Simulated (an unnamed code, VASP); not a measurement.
**Two plane-wave programs on La**

POSCAR

```
La
1.0
   -2.1816375553      2.1816375553      2.1816375553
    2.1816375553     -2.1816375553      2.1816375553
    2.1816375553      2.1816375553     -2.1816375553
La
1
Direct
    0.0000000000      0.0000000000      0.0000000000
```

Contents of INCAR.step1:

```
PREC     = Accurate       # precision mode
ENCUT    = 520            # plane-wave cutoff, eV
ISMEAR   = -1             # smearing method
SIGMA    = 0.1            # smearing width, eV
LREAL    = False          # projectors in reciprocal space
LASPH    = True           # aspherical terms in the spheres
NELM     = 60             # most SCF steps
NBANDS   = 12             # bands
GGA      = PE             # functional
ALGO     = Normal         # electronic algorithm
EDIFF    = 1E-4           # SCF threshold, eV
LWAVE    = True           # write WAVECAR
LCHARG   = False          # write CHGCAR
```

File INCAR.step2:

```
PREC     = Accurate       # precision mode
ENCUT    = 520            # plane-wave cutoff, eV
EDIFF    = 1E-6           # SCF threshold, eV
ISMEAR   = -1             # smearing method
SIGMA    = 0.1            # smearing width, eV
LREAL    = False          # projectors in reciprocal space
LASPH    = True           # aspherical terms in the spheres
NELM     = 60             # most SCF steps
ALGO     = Normal         # electronic algorithm
ISIF     = 2              # what is computed and relaxed
LWAVE    = False          # write WAVECAR
LCHARG   = True           # write CHGCAR
METAGGA  = R2SCAN         # meta-GGA
LMIXTAU  = True         
LELF     = True           # ELF
LVHAR    = True         
NBANDS   = 12             # bands
ISTART   = 1
```

Contents of KPOINTS:

```
Automatic mesh
0
Gamma
  12 12 12
```

Input for the unnamed code:

```yaml
crystal:
  lattice:
    - [-2.1816375553, 2.1816375553, 2.1816375553]
    - [2.1816375553, -2.1816375553, 2.1816375553]
    - [2.1816375553, 2.1816375553, -2.1816375553]
  atoms:
    - { symbol: La, position: [0.0, 0.0, 0.0] }
hamiltonian:
  xc: r2scan
  pseudopotentials:
    kind: paw
    paw:
      La: "pseudopotentials/La.paw"
basis:
  ecutwfc: 500
  fft_grid_basis: typed
kpoints:
  mp_grid: { grid: [12, 12, 12], shift: [0, 0, 0] }
magnetization:
  spin_polarized: false
scf:
  occupations: { method: fermi_dirac, width: 0.1 }
  lower_state_search: "off"
output:
  stress: true
  write_density: true
  write_potential: true
  elf: true
  volumetric_format: npy
```

Alike in both runs: task single point; functional r2SCAN; k mesh 12 × 12 × 12; occupations fermi-dirac, width 0.1 eV; no spin polarisation.

|  | VASP | unnamed code |
| --- | --- | --- |
| version | VASP 6.6.1 | unnamed code |
| potentials or method | VASP PAW PBE potentials, release 64 (La) | plane waves (500 eV) with PAW, scalar-relativistic |
| plane-wave cutoff (eV) | 520 | 500 |
| valence electrons in the cell | 11 | 11 |

```csv
,VASP,unnamed code,unnamed code less VASP
pressure (GPa),-1.7,-1.8,-0.03
```

VASP's potentials were made for PBE, not for r2SCAN.

Neither program's run includes spin-orbit coupling.

Cost of the runs:

- unnamed code: 8.2 s of wall time on 1 thread of an Intel Xeon Platinum 8259CL (Skylake/Cascade Lake), started by `dft run input.yaml --threads 1 --pin off --max-ram 3584MiB --backend cpu --events-out ev --progress --plain --runs-dir out`.

Each time is that of a single run on a shared host, so it is rough. A time includes anything else that the run computed. The unnamed code was a development build. These times show the scale of the cost.
